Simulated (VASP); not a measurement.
In2Si2F7: single point with r2SCAN

In2Si2F7:

```
In Si F
1.0
     3.41702    4.42343    0.13567
     3.34105   -4.36493   -0.18231
     1.10734   -0.16023   -4.76916
In Si F
2 2 7
Direct
  0.30249 0.70061 0.01848
  0.70185 0.32838 0.98233
  0.22106 0.20593 0.60811
  0.78300 0.78105 0.40593
  0.98669 0.99155 0.49014
  0.40017 0.40376 0.28119
  0.61929 0.62811 0.70999
  0.40167 0.06926 0.75501
  0.94017 0.62033 0.18945
  0.60714 0.94986 0.20036
  0.07365 0.43236 0.78985
```

* Program: VASP 6.6.1
* Task: single point
* Functional: r2SCAN
* Potentials or basis: VASP PAW PBE potentials, release 64 (In_d, Si, F)
* Cutoff: 660 eV
* k mesh: 4 × 4 × 4, shifted
* Occupations: fermi-dirac, width 0.1 eV
* Spin: no spin polarisation

```json
{
 "Pressure": "52.1 GPa",
 "Largest force": "5.871 eV/Å",
 "Band gap on the k mesh": "zero (an odd number of electrons rules out a gap without spin polarisation)"
}
```

Forces on the atoms (eV/Å):
```
In  -0.386  0.383  0.226
In   0.495  0.788 -0.314
Si   1.481 -3.887 -0.898
Si  -4.762  0.772  3.345
F    1.036  0.008  0.628
F   -1.267  1.756 -2.259
F    0.558 -2.841  0.050
F    2.360  2.964  2.183
F   -1.030 -0.936 -1.083
F   -0.420  1.548 -2.796
F    1.935 -0.557  0.917
```

Stress tensor (GPa, compression positive):
```
61.30 -1.81  1.55
-1.81 53.08 -3.65
 1.55 -3.65 41.79
```

Levels at points of the mesh, in eV from the Fermi level:
```
           k point  band 39  band 40  band 41  band 42  band 43  band 44
(0.12, 0.00, 0.00)    -5.38    -0.94    -0.32     0.37     0.60     1.28
```

It took 16 min on 1 thread of Intel Xeon 8259CL, with other jobs on the host, peak memory 0.5 GiB.

Caveat: the stress differs along the axes, from 42 to 61 GPa; the PAW data sets were made with another functional, which shifts forces and pressure a little; spin-orbit coupling is left out, which moves the levels of the heavy elements; an odd number of electrons without spin polarisation forces a metal; a magnetic or distorted state may lie lower.
